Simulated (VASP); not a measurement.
A run of VASP 6.6.1 is set up as follows.

The input INCAR:

```
SYSTEM = Ga3Se
ALGO = Normal ; EDIFF = 1E-7
ENCUT = 520 ; GGA = PE
ISIF = 2 ; ISMEAR = 0
IVDW = 12 ; LASPH = .TRUE.
LCHARG = .FALSE. ; LREAL = .FALSE.
LWAVE = .FALSE. ; NBANDS = 30
NELM = 80 ; PREC = Accurate
SIGMA = 0.15
```

File KPOINTS:

```
k-points
0
G
  12 12 12
  0 0 0
```

Contents of POSCAR:

```
Ga3Se
1.0
    4.3236103161      0.0000000000      0.0000000000
    0.0000000000      4.6478810898      0.0000000000
    0.0000000000      0.0000000000      4.3236103161
Ga Se
3 1
Direct
    0.0000000000      0.5000000000      0.5000000000
    0.5000000000      0.0000000000      0.5000000000
    0.5000000000      0.5000000000      0.0000000000
    0.0000000000      0.0000000000      0.0000000000
```

Potentials or basis: VASP PAW PBE potentials, release 64 (Ga_d, Se).

The run is started by

```bash
$ cat potpaw_PBE.64/Ga_d/POTCAR potpaw_PBE.64/Se/POTCAR > POTCAR
$ mpirun -np 1 vasp_std > vasp.out
```

(1) Predict the band gap on the k mesh.

(2) What does it give for the pressure?

(3) What does it give for the dispersion energy per atom?

Results:

(1) zero (an odd number of electrons rules out a gap without spin polarisation).

(2) -2.7 GPa.

(3) -0.294 eV.

Caveat: the cell differs from its parent crystal (strain +0.0750 x Voigt [0, 1, 0, 0, 0, 0]).

The PBE+D3(BJ) single point behind this (4 atoms in its input) needed 4.6 min of wall time on one MPI rank of Intel Xeon Platinum 8259CL (Skylake/Cascade Lake). The host was shared with other jobs, which can slow a run.
